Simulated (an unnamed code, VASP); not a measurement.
## SrO: VASP beside the unnamed code

```
Sr O
1.0
     0.00000    2.56630    2.56630
     2.56630    0.00000    2.56630
     2.56630    2.56630    0.00000
Sr O
1 1
Direct
  0.50000 0.50000 0.50000
  0.00000 0.00000 0.00000
```

Alike in both runs: task relaxation of cell and atoms; functional PBE-based screened hybrid with a share of 0.25 of exact exchange and HFSCREEN = 0.3; k mesh 5 × 5 × 5; occupations fermi-dirac, width 0.05 eV; no spin polarisation.

|  | VASP | unnamed code |
| --- | --- | --- |
| version | VASP 6.6.1 | unnamed code |
| potentials or method | VASP PAW PBE potentials, release 64 (Sr_sv, O) | unnamed-code PAW |
| plane-wave cutoff (eV) | 800 | 420 |
| valence electrons in the cell | 16 | 16 |

```csv
,VASP,unnamed code,unnamed code less VASP
"gap on the k mesh at the Fermi level, each at its own relaxed structure (eV)",4.70,4.74,+0.044
relaxed volume (Å³/atom),17.22,17.12,-0.098
relaxed length of the cell vector where the two differ most in proportion (Å),3.652,3.645,-0.0070
```

VASP's potentials were made for PBE, not for PBE-based screened hybrid.

The k mesh is coarse, so the values compare programs but aren't converged. Noted on the unnamed code's run: odd divisions of the mesh miss points on the zone boundary, where band edges often lie, so the gap on the mesh can be too wide; the plane-wave basis is chosen anew once the cell has moved, so the energies of steps on either side of that aren't comparable.

Time and hardware:

|  | VASP | unnamed code |
| --- | --- | --- |
| wall time | not given | 31 s |
| run on | 8 cores (one MPI rank each) | 2 threads |
| processor | Intel Xeon Platinum 8259CL (Skylake/Cascade Lake) | Arm Neoverse V1 |
| launch command | `mpirun -np 8 vasp_std > vasp.out` | `dft run input.yaml --threads 2 --pin off --max-ram 5632MiB --backend cpu --events-out ev --progress --plain --runs-dir out` |

Each run was timed once on a shared host, so it is rough. The unnamed code's time covers its whole relaxation, of 6 steps. The unnamed code was a development build.
